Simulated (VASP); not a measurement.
# TiB4 (Cmmm) in VASP: a series of runs

The runs below take TiB4 through single point, with PBE.

All numbers are computed with VASP 6.6.1; they aren't measurements. Logs are shortened: lines on timing, memory, paths and dates and some standing lists are left out, and cuts for length are marked.

## Step 1: The cell of the first run

The structure is orthorhombic, space group Cmmm (No. 65). Conventional cell: a = 3.113 Å, b = 8.730 Å, c = 3.063 Å, α = 90.00°, β = 90.00°, γ = 90.00°. Ti (site symmetry mmm) has 14 B at 2.34 to 2.61 Å and 4 Ti at 3.06 to 3.11 Å within 3.2 Å. B (site symmetry m2m) has 3 B at 1.68 to 1.78 Å within 2.2 Å. B (site symmetry m2m) has 4 B at 1.78 Å and 2 Ti at 2.35 Å within 2.4 Å.

## Step 2: Single point, PBE

The input, INCAR:

```
PREC = Accurate ; ENCUT = 520
EDIFF = 1E-6 ; ISMEAR = 0
SIGMA = 0.1 ; LREAL = F
LASPH = T ; NELM = 60
ALGO = Normal ; ISIF = 2
LWAVE = F ; LCHARG = F
GGA = PE ; NBANDS = 20
```

The input, KPOINTS:

```
regular mesh
0
Gamma
  12 12 12
```

The input, POSCAR:

```
TiB4
1.0
    1.5565123716     -4.3652455857      0.0000000000
    1.5565123716      4.3652455857      0.0000000000
    0.0000000000      0.0000000000      3.0634342477
Ti B
1 4
Direct
    0.0000000000      0.0000000000      0.0000000000
    0.5960848693      0.4039151307      0.5000000000
    0.2990031146      0.7009968854      0.0000000000
    0.7009968854      0.2990031146      0.0000000000
    0.4039151307      0.5960848693      0.5000000000
```

Potentials or basis: VASP PAW PBE potentials, release 64 (Ti_sv, B).

The run is started by

```
> cat potpaw_PBE.64/Ti_sv/POTCAR potpaw_PBE.64/B/POTCAR > POTCAR
> mpirun -np 1 vasp_std > vasp.out
```

OUTCAR:

```text
PREC = Accurate
   ENCUT = 520
   EDIFF = 1E-6
   ISMEAR = 0
   LREAL = F
   LASPH = T
   NELM = 60
   ISIF = 2
   GGA = PE

 ion  position               nearest neighbor table
   1  0.000  0.000  0.000-   2 2.34   2 2.34   5 2.34   5 2.34   2 2.34   2 2.34   5 2.34   5 2.34
                             3 2.35   3 2.35   4 2.35   4 2.35
   2  0.596  0.404  0.500-   5 1.68   4 1.78   4 1.78   1 2.34   1 2.34   1 2.34   1 2.34
   3  0.299  0.701  0.000-   4 1.78   4 1.78   5 1.78   5 1.78   1 2.35   1 2.35
   4  0.701  0.299  0.000-   3 1.78   3 1.78   2 1.78   2 1.78   1 2.35   1 2.35
   5  0.404  0.596  0.500-   2 1.68   3 1.78   3 1.78   1 2.34   1 2.34   1 2.34   1 2.34

  LATTYP: Found a base centered orthorhombic cell.
 ALAT       =     3.1130247432
 B/A-ratio  =     2.8045042657
 C/A-ratio  =     0.9840699964

  Lattice vectors:

 A1 = (   1.5565123716,  -4.3652455857,   0.0000000000)
 A2 = (   1.5565123716,   4.3652455857,   0.0000000000)
 A3 = (   0.0000000000,   0.0000000000,   3.0634342477)

Analysis of symmetry for initial positions (statically):
=====================================================================
 Subroutine PRICEL returns:
 Original cell was already a primitive cell.

 Routine SETGRP: Setting up the symmetry group for a
 base centered orthorhombic supercell.

 Subroutine GETGRP returns: Found  8 space group operations
 (whereof  8 operations were pure point group operations)
 out of a pool of  8 trial point group operations.

The static configuration has the point symmetry D_2h.

Analysis of symmetry for dynamics (positions and initial velocities):
=====================================================================
 Subroutine PRICEL returns:
 Original cell was already a primitive cell.

 Routine SETGRP: Setting up the symmetry group for a
 base centered orthorhombic supercell.

 Subroutine GETGRP returns: Found  8 space group operations
 (whereof  8 operations were pure point group operations)
 out of a pool of  8 trial point group operations.

The dynamic configuration has the point symmetry D_2h.

 Subroutine INISYM returns: Found  8 space group operations
 (whereof  8 operations are pure point group operations),
 and found     1 'primitive' translations

----------------------------------------------------------------------------------------

                                     Primitive cell

  volume of cell :      41.6294

  direct lattice vectors                    reciprocal lattice vectors
     1.556512372 -4.365245586  0.000000000     0.321230984 -0.114541093  0.000000000
     1.556512372  4.365245586  0.000000000     0.321230984  0.114541093  0.000000000
     0.000000000  0.000000000  3.063434248     0.000000000  0.000000000  0.326431031

  length of vectors
     4.634447085  4.634447085  3.063434248     0.341041063  0.341041063  0.326431031

  position of ions in fractional coordinates (direct lattice)
     0.000000000  0.000000000  0.000000000
     0.596084869  0.403915131  0.500000000
     0.299003115  0.700996885  0.000000000
     0.700996885  0.299003115  0.000000000
     0.403915131  0.596084869  0.500000000

  ion indices of the primitive-cell ions
   primitive index   ion index
                 1           1
                 2           2
                 3           3
                 4           4
                 5           5

----------------------------------------------------------------------------------------

 KPOINTS: regular mesh

Automatic generation of k-mesh.
 Grid dimensions read from file:
 generate k-points for:   12   12   12

 Generating k-lattice:

  Cartesian coordinates                     Fractional coordinates (reciprocal lattice)
     0.026769249 -0.009545091  0.000000000     0.083333333  0.000000000  0.000000000
     0.026769249  0.009545091  0.000000000     0.000000000  0.083333333  0.000000000
     0.000000000  0.000000000  0.027202586     0.000000000  0.000000000  0.083333333

  Length of vectors
     0.028420089  0.028420089  0.027202586

  Shift w.r.t. Gamma in fractional coordinates (k-lattice)
     0.000000000  0.000000000  0.000000000

 Subroutine IBZKPT returns following result:
 ===========================================

 Found    301 irreducible k-points:

 Following reciprocal coordinates:
            Coordinates               Weight
  0.000000  0.000000  0.000000      1.000000
  0.083333 -0.000000  0.000000      4.000000
  0.166667 -0.000000  0.000000      4.000000
  0.250000 -0.000000  0.000000      4.000000
  0.333333 -0.000000  0.000000      4.000000
  0.416667 -0.000000  0.000000      4.000000
[... 16 lines left out ...]
  0.500000  0.166667  0.000000      4.000000
 -0.416667  0.166667  0.000000      4.000000
 [... further k-points ...]
   k-points           NKPTS =    301   k-points in BZ     NKDIM =    301   number of bands    NBANDS=     20
   number of dos      NEDOS =    301   number of ions     NIONS =      5
   total plane-waves  NPLWV =  31104
   dimension x,y,z NGX =    36 NGY =   36 NGZ =   24
   dimension x,y,z NGXF=    72 NGYF=   72 NGZF=   48
   ions per type =               1   4
   NGX,Y,Z   is equivalent  to a cutoff of  12.91, 12.91, 13.02 a.u.
   NGXF,Y,Z  is equivalent  to a cutoff of  25.83, 25.83, 26.05 a.u.
 SYSTEM =  unknown system
   PREC   = accura    normal or accurate (medium, high low for compatibility)
   ISTART =      0    job   : 0-new  1-cont  2-samecut
   ICHARG =      2    charge: 1-file 2-atom 10-const
   ISPIN  =      1    spin polarized calculation?
   LNONCOLLINEAR =      F non collinear calculations
   LSORBIT =      F    spin-orbit coupling
   LASPH  =      T    aspherical Exc in radial PAW
   ENCUT  =  520.0 eV  38.22 Ry    6.18 a.u.   8.62  8.62  5.70*2*pi/ulx,y,z
   NELM   =     60;   NELMIN=  2; NELMDL= -5     # of ELM steps
   EDIFF  = 0.1E-05   stopping-criterion for ELM
   LREAL  =      F    real-space projection
   EDIFFG = 0.1E-04   stopping-criterion for IOM
   NSW    =      0    number of steps for IOM
   IBRION =     -1    ionic relax: 0-MD 1-quasi-New 2-CG
   NFREE  =      0    steps in history (QN), initial steepest desc. (CG)
   ISIF   =      2    stress and relaxation
   ISYM   =      2    0-nonsym 1-usesym 2-fastsym
   POTIM  = 0.5000    time-step for ionic-motion
   TEBEG  =    0.0;   TEEND  =   0.0 temperature during run
   PSTRESS=    0.0 pullay stress
   NELECT =      24.0000    total number of electrons
   NUPDOWN=      -1.0000    fix difference up-down
   EMIN   =  10.00;   EMAX   =-10.00  energy-range for DOS
   EFERMI =   0.00;   METHOD = LEGACY
   ISMEAR =     0;   SIGMA  =   0.10  broadening in eV -4-tet -1-fermi 0-gaus
   EFERMI_NEDOS =   21; number of points for ismear=-14 and -15
   IALGO  =     38    algorithm
   IMIX   =      4    mixing-type and parameters
     AMIX     =   0.40;   BMIX     =  1.00
     AMIX_MAG =   1.60;   BMIX_MAG =  1.00
  volume/ion in A,a.u.               =       8.33        56.19
  Fermi-wavevector in a.u.,A,eV,Ry     =   1.362528  2.574804 25.258963  1.856481
  Thomas-Fermi vector in A             =   2.489009
   LORBIT       =      0    0 simple, 1 ext, 2 COOP (PROOUT), +10 PAW based schemes
   GGA     = PE    functional components
   LHFCALC =     F    Hartree Fock is set to
   AEXX    =    0.0000 exact exchange contribution
   IVDW    =     0    specifies the selected vdW correction
   LEPSILON=     F    determine dielectric tensor
   LRPA    =     F    only Hartree local field effects (RPA)
 non-spin polarized calculation
 Gauss-broadening in eV      SIGMA  =   0.10
  energy-cutoff  :      520.00
  volume of cell :       41.63
 maximum number of plane-waves:      1138
   NGX = 17   NGY = 17   NGZ = 11

 number of electron      24.0000004 magnetization

 Free energy of the ion-electron system (eV)
  ---------------------------------------------------
  ext. energy  EPLUGINS =         0.00000000
  ---------------------------------------------------
  free energy    TOTEN  =       -36.36710900 eV

  energy without entropy =      -36.36230504  energy(sigma->0) =      -36.36470702

 E-fermi :   7.5258     XC(G=0): -12.2086

 val. band max:        7.5217827501   @ k =  -0.2500   0.2500   0.2500
 cond. band min:       7.5323678909   @ k =   0.0833   0.0833   0.0000
 fundamental gap:      0.0105851408
 Fermi energy:         7.5258384137

 k-point     1 :       0.0000    0.0000    0.0000
  band No.  band energies     occupation
      1     -49.0264      2.00000
      2     -25.3835      2.00000
      3     -25.2935      2.00000
      4     -25.0988      2.00000
      5      -5.5734      2.00000
      6      -0.3866      2.00000
[... 12 lines left out ...]
     19      14.2383      0.00000
     20      15.1055      0.00000

 k-point     2 :       0.0833   -0.0000    0.0000
  band No.  band energies     occupation
      1     -49.0250      2.00000
      2     -25.3815      2.00000
      3     -25.3108      2.00000
      4     -25.0969      2.00000
      5      -5.4665      2.00000
      6      -0.4379      2.00000
[... 12 lines left out ...]
     19      14.5535      0.00000
     20      14.9350      0.00000

 k-point     3 :       0.1667   -0.0000    0.0000
  band No.  band energies     occupation
      1     -49.0210      2.00000
      2     -25.3761      2.00000
      3     -25.3578      2.00000
      4     -25.0917      2.00000
      5      -5.1518      2.00000
      6      -0.5622      2.00000
[... 12 lines left out ...]
     19      14.7474      0.00000
     20      15.1495      0.00000

 k-point     4 :       0.2500   -0.0000    0.0000
  band No.  band energies     occupation
      1     -49.0156      2.00000
      2     -25.4215      2.00000
      3     -25.3687      2.00000
      4     -25.0846      2.00000
      5      -4.6483      2.00000
      6      -0.7418      2.00000
[... 429 lines left out ...]
 k-point    23 :       0.5000    0.1667    0.0000
  band No.  band energies     occupation
      1     -49.0101      2.00000
      2     -25.4847      2.00000
      3     -25.3629      2.00000
      4     -25.0774      2.00000
      5      -3.5430      2.00000
      6      -1.9028      2.00000
[... 12 lines left out ...]
     19      14.7652      0.00000
     20      16.1163      0.00000

 k-point    24 :      -0.4167    0.1667    0.0000
  band No.  band energies     occupation
      1     -49.0155      2.00000
      2     -25.4218      2.00000
      3     -25.3710      2.00000
      4     -25.0845      2.00000
      5      -4.2305      2.00000
      6      -1.9123      2.00000
[... 12 lines left out ...]
     19      14.7808      0.00000
     20      15.5764      0.00000

 [... further k-points ...]
[... 5 lines left out ...]
  --------------------------------------------------------------------------------------
  -------------------------------------------------------------------------------------
  Total        0.0368072      0.0421956      0.0250481     -0.0000000      0.0000000      0.0000000
  in kB        1.4165861      1.6239706      0.9640206     -0.0000000      0.0000000      0.0000000
  external PRESSURE =       1.3348591 kB  Pullay stress =       0.0000000 kB

 VOLUME and BASIS-vectors are now :
 -----------------------------------------------------------------------------
  energy-cutoff  :      520.00
  volume of cell :       41.63
      direct lattice vectors                 reciprocal lattice vectors
     1.556512372 -4.365245586  0.000000000     0.321230984 -0.114541093  0.000000000
     1.556512372  4.365245586  0.000000000     0.321230984  0.114541093  0.000000000
     0.000000000  0.000000000  3.063434248     0.000000000  0.000000000  0.326431031

 POSITION                                       TOTAL-FORCE (eV/Angst)
 -----------------------------------------------------------------------------------
      0.00000      0.00000      0.00000         0.000000      0.000000      0.000000
      1.55651     -0.83887      1.53172         0.000000     -0.014855      0.000000
      1.55651      1.75480      0.00000         0.000000      0.008183      0.000000
      1.55651     -1.75480      0.00000         0.000000     -0.008183      0.000000
      1.55651      0.83887      1.53172         0.000000      0.014855      0.000000
 -----------------------------------------------------------------------------------
    total drift:                                0.000000      0.000000     -0.000000

  FREE ENERGIE OF THE ION-ELECTRON SYSTEM (eV)
  ---------------------------------------------------
  free  energy   TOTEN  =       -36.3671089966 eV

  energy  without entropy=      -36.3623050438  energy(sigma->0) =      -36.36470702
```

It took 7.1 min on 1 thread of Intel Xeon Platinum 8488C (Sapphire Rapids), shared host; peak memory 0.35 GiB.

Results:

| Quantity | Value |
| --- | --- |
| Free energy | -36.3671 eV |
| Pressure | 0.1 GPa |
| Largest force | 0.015 eV/Å |
| Band gap on the k mesh | zero (bands 12 and 13 overlap by 2.64 eV) |

Forces in eV/Å, atoms in the order of the input:
```
Ti   0.000  0.000  0.000
B    0.000 -0.015  0.000
B    0.000  0.008  0.000
B    0.000 -0.008  0.000
B    0.000  0.015  0.000
```

(Part 1 of 2 ends here.)

The gap in the log of VASP goes by the Fermi energy; the results here count the filled bands.